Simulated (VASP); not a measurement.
# TiSi3O8 (Cmmm) in VASP: settings compared, part 2 of 2

VASP 6.6.1. Earlier steps stand in the parts before.

### 4 Single point, PBE

This run uses another cell than the first one, of 8.43 Å³/atom.

The input, INCAR:

```
SYSTEM = TiSi3O8
PREC = Accurate ; ENCUT = 520
EDIFF = 1E-6 ; ISMEAR = -1
SIGMA = 0.02 ; LREAL = .FALSE.
LASPH = .TRUE. ; NELM = 80
ALGO = Normal ; ISIF = 2
LWAVE = .FALSE. ; LCHARG = .FALSE.
GGA = PE ; NBANDS = 48
```

The input, KPOINTS:

```
Automatic mesh
0
G
  6 6 6
  0 0 0
```

The input, POSCAR:

```
TiSi3O8
1.0
    3.0576756851     -3.0057199499      0.0000000000
    3.0576756851      3.0057199499      0.0000000000
    0.0000000000      0.0000000000      5.5039105076
Si O Ti
3 8 1
Direct
    0.5000000000      0.5000000000      0.0000000000
    0.0000000000      0.0000000000      0.7559215282
    0.0000000000      0.0000000000      0.2440784718
    0.1945064631      0.1945064631      0.0000000000
    0.8054935369      0.8054935369      0.0000000000
    0.7009395754      0.2990604246      0.7679688965
    0.2990604246      0.7009395754      0.7679688965
    0.1815447389      0.1815447389      0.5000000000
    0.8184552611      0.8184552611      0.5000000000
    0.7009395754      0.2990604246      0.2320311035
    0.2990604246      0.7009395754      0.2320311035
    0.5000000000      0.5000000000      0.5000000000
```

Potentials or basis: VASP PAW PBE potentials, release 64 (Si, O, Ti_sv).

Launch:

```sh
> cat potpaw_PBE.64/Si/POTCAR potpaw_PBE.64/O/POTCAR potpaw_PBE.64/Ti_sv/POTCAR > POTCAR
> mpirun -np 1 vasp_std > vasp.out
```

OUTCAR:

```text
SYSTEM = TiSi3O8
   PREC = Accurate
   ENCUT = 520
   EDIFF = 1E-6
   ISMEAR = -1
   LREAL = .FALSE.
   LASPH = .TRUE.
   NELM = 80
   ISIF = 2
   GGA = PE

 ion  position               nearest neighbor table
   1  0.500  0.500  0.000-   6 1.76   7 1.76  10 1.76  11 1.76   4 1.87   5 1.87  12 2.75  12 2.75

   2  0.000  0.000  0.756-   8 1.79   9 1.79   4 1.79   5 1.79   6 1.80   7 1.80   3 2.69   3 2.82

   3  0.000  0.000  0.244-   8 1.79   9 1.79   4 1.79   5 1.79  10 1.80  11 1.80   2 2.69   2 2.82

   4  0.195  0.195  0.000-   2 1.79   3 1.79   1 1.87
   5  0.805  0.805  0.000-   2 1.79   3 1.79   1 1.87
   6  0.701  0.299  0.768-   1 1.76   2 1.80  12 1.91
   7  0.299  0.701  0.768-   1 1.76   2 1.80  12 1.91
   8  0.182  0.182  0.500-   2 1.79   3 1.79  12 1.95
   9  0.818  0.818  0.500-   2 1.79   3 1.79  12 1.95
  10  0.701  0.299  0.232-   1 1.76   3 1.80  12 1.91
  11  0.299  0.701  0.232-   1 1.76   3 1.80  12 1.91
  12  0.500  0.500  0.500-   6 1.91   7 1.91  10 1.91  11 1.91   8 1.95   9 1.95   1 2.75   1 2.75

  LATTYP: Found a base centered orthorhombic cell.
 ALAT       =     6.0114398998
 B/A-ratio  =     1.0172856208
 C/A-ratio  =     0.9155727412

  Lattice vectors:

 A1 = (  -3.0576756851,  -3.0057199499,   0.0000000000)
 A2 = (   3.0576756851,  -3.0057199499,   0.0000000000)
 A3 = (   0.0000000000,   0.0000000000,   5.5039105076)

Analysis of symmetry for initial positions (statically):
=====================================================================
 Subroutine PRICEL returns:
 Original cell was already a primitive cell.

[... 163 lines left out ...]
  Fermi-wavevector in a.u.,A,eV,Ry     =   1.461634  2.762087 29.067123  2.136373
  Thomas-Fermi vector in A             =   2.577942
   LORBIT       =      0    0 simple, 1 ext, 2 COOP (PROOUT), +10 PAW based schemes
   GGA     = PE    functional components
   LHFCALC =     F    Hartree Fock is set to
   AEXX    =    0.0000 exact exchange contribution
   IVDW    =     0    specifies the selected vdW correction
   LEPSILON=     F    determine dielectric tensor
   LRPA    =     F    only Hartree local field effects (RPA)
 non-spin polarized calculation
  energy-cutoff  :      520.00
  volume of cell :      101.17
 maximum number of plane-waves:      2748
   NGX = 15   NGY = 15   NGZ = 21

 number of electron      72.0000004 magnetization

 Free energy of the ion-electron system (eV)
  ---------------------------------------------------
  ext. energy  EPLUGINS =         0.00000000
  ---------------------------------------------------
  free energy    TOTEN  =       -95.45556467 eV

  energy without entropy =      -95.45556467  energy(sigma->0) =      -95.45556467

 E-fermi :   7.7677     XC(G=0): -12.0232

 val. band max:        7.2688858456   @ k =   0.0000   0.0000   0.0000
 cond. band min:       9.0300763067   @ k =   0.0000   0.0000   0.0000
 fundamental gap:      1.7611904611
 Fermi energy:         7.7676565279

 k-point     1 :       0.0000    0.0000    0.0000
  band No.  band energies     occupation
      1     -49.9974      2.00000
      2     -26.4804      2.00000
      3     -26.3098      2.00000
      4     -26.1481      2.00000
      5     -14.2559      2.00000
      6     -12.0568      2.00000
[... 1213 lines left out ...]
     47      18.3040      0.00000
     48      18.5689      0.00000

 [... further k-points ...]

------------------------ aborting loop because EDIFF is reached ----------------------------------------

  FORCE on cell =-STRESS in cart. coord.  units (eV):
  Direction    XX          YY          ZZ          XY          YZ          ZX
  --------------------------------------------------------------------------------------
  -------------------------------------------------------------------------------------
  Total        5.0158609      5.3364471      5.9391267     -0.0000000      0.0000000      0.0000000
  in kB       79.4355257     84.5126062     94.0571641     -0.0000000      0.0000000      0.0000000
  external PRESSURE =      86.0017653 kB  Pullay stress =       0.0000000 kB

 VOLUME and BASIS-vectors are now :
 -----------------------------------------------------------------------------
  energy-cutoff  :      520.00
  volume of cell :      101.17
      direct lattice vectors                 reciprocal lattice vectors
     3.057675685 -3.005719950  0.000000000     0.163522902 -0.166349496  0.000000000
     3.057675685  3.005719950  0.000000000     0.163522902  0.166349496  0.000000000
     0.000000000  0.000000000  5.503910508     0.000000000  0.000000000  0.181689001

 POSITION                                       TOTAL-FORCE (eV/Angst)
 -----------------------------------------------------------------------------------
      3.05768      0.00000      0.00000        -0.000000     -0.000000      0.000000
      0.00000      0.00000      4.16052        -0.000000      0.000000     -0.053218
      0.00000      0.00000      1.34339        -0.000000      0.000000      0.053218
      1.18948      0.00000      0.00000         0.136069      0.000000      0.000000
      4.92588      0.00000      0.00000        -0.136069      0.000000      0.000000
      3.05768     -1.20794      4.22683        -0.000000     -0.051837     -0.044169
      3.05768      1.20794      4.22683        -0.000000      0.051837     -0.044169
      1.11021      0.00000      2.75196         0.121940      0.000000      0.000000
      5.00514      0.00000      2.75196        -0.121940      0.000000      0.000000
      3.05768     -1.20794      1.27708        -0.000000     -0.051837      0.044169
      3.05768      1.20794      1.27708        -0.000000      0.051837      0.044169
      3.05768      0.00000      2.75196        -0.000000      0.000000      0.000000
 -----------------------------------------------------------------------------------
    total drift:                                0.000000      0.000000     -0.000000

  FREE ENERGIE OF THE ION-ELECTRON SYSTEM (eV)
  ---------------------------------------------------
  free  energy   TOTEN  =       -95.4555646690 eV

  energy  without entropy=      -95.4555646690  energy(sigma->0) =      -95.45556467
```

OSZICAR:

```text
N       E                     dE             d eps       ncg     rms          rms(c)
DAV:   1     0.688074644370E+03    0.68807E+03   -0.38103E+04  5000   0.159E+03
DAV:   2    -0.389975419920E+02   -0.72707E+03   -0.69318E+03  5720   0.427E+02
DAV:   3    -0.108032711194E+03   -0.69035E+02   -0.68461E+02  6432   0.138E+02
DAV:   4    -0.111008719022E+03   -0.29760E+01   -0.29696E+01  7344   0.251E+01
DAV:   5    -0.111086180681E+03   -0.77462E-01   -0.77447E-01  6496   0.337E+00    0.313E+01
DAV:   6    -0.950449563464E+02    0.16041E+02   -0.54176E+01  6176   0.597E+01    0.103E+01
DAV:   7    -0.954453286023E+02   -0.40037E+00   -0.60907E+00  6296   0.171E+01    0.797E+00
DAV:   8    -0.954276882104E+02    0.17640E-01   -0.34613E-01  7072   0.551E+00    0.360E+00
DAV:   9    -0.954542581360E+02   -0.26570E-01   -0.18501E-01  6056   0.328E+00    0.781E-01
DAV:  10    -0.954557231830E+02   -0.14650E-02   -0.35138E-02  7400   0.136E+00    0.484E-01
DAV:  11    -0.954554849253E+02    0.23826E-03   -0.61650E-03  5960   0.781E-01    0.145E-01
DAV:  12    -0.954555593281E+02   -0.74403E-04   -0.68793E-04  5968   0.182E-01    0.277E-02
DAV:  13    -0.954555632568E+02   -0.39287E-05   -0.61488E-05  7280   0.508E-02    0.124E-02
DAV:  14    -0.954555645613E+02   -0.13045E-05   -0.89594E-06  6376   0.244E-02    0.886E-03
DAV:  15    -0.954555646690E+02   -0.10778E-06   -0.18341E-06  4192   0.992E-03
   1 F= -.95455565E+02 E0= -.95455565E+02  d E =-.778072E-13
```

stdout:

```text
POSCAR found type information on POSCAR SiO Ti
 POSCAR found :  3 types and      12 ions
 scaLAPACK will be used
 LDA part: xc-table for (Slater+PW92), standard interpolation
 POSCAR, INCAR and KPOINTS ok, starting setup
 FFT: planning ... GRIDC
 FFT: planning ... GRID_SOFT
 FFT: planning ... GRID
 WAVECAR not read
 entering main loop
```

It took 2.3 min on 1 thread of Intel Xeon Platinum 8488C (Sapphire Rapids), shared host; peak memory 0.32 GiB.

Results:

- Free energy: -95.4556 eV
- Pressure: 8.6 GPa
- Largest force: 0.136 eV/Å
- Band gap on the k mesh: 1.76 eV

Forces in eV/Å, atoms in the order of the input:
```
Si   0.000  0.000  0.000
Si   0.000  0.000 -0.053
Si   0.000  0.000  0.053
O    0.136  0.000  0.000
O   -0.136  0.000  0.000
O    0.000 -0.052 -0.044
O    0.000  0.052 -0.044
O    0.122  0.000  0.000
O   -0.122  0.000  0.000
O    0.000 -0.052  0.044
O    0.000  0.052  0.044
Ti   0.000  0.000  0.000
```

Stress tensor (GPa, compression positive):
```
7.94 0.00 0.00
0.00 8.45 0.00
0.00 0.00 9.41
```

Caveat: the cell stands under pressure.

### 5 Overview

```csv
level,cell,k mesh,gap on the mesh (eV),pressure (GPa),largest force (eV/Å)
PBEsol,"a = 4.294, b = 4.294, c = 5.511 Å, angles 90.0, 90.0, 89.1°, 12 atoms, atomic positions A",6 × 6 × 4,1.72,0.6,0.04
PBE,"a = 4.338, b = 4.338, c = 5.543 Å, angles 90.0, 90.0, 89.0°, 12 atoms, atomic positions B",6 × 6 × 4,1.75,0.3,0.04
PBE,"a = 4.288, b = 4.288, c = 5.504 Å, angles 90.0, 90.0, 89.0°, 12 atoms, atomic positions C",6 × 6 × 6,1.76,8.6,0.14
```

Alike in all rows: task single point; potentials or basis VASP PAW PBE potentials, release 64 (Si, O, Ti_sv); no spin polarisation; cutoff (eV) 520; smearing fermi-dirac 0.02 eV.

Caveats: the PAW data sets were made with another functional, which shifts forces and pressure a little (at least some runs); the cell stands under pressure (at least some runs).

Absolute energies hang on the potentials; compare differences alone.
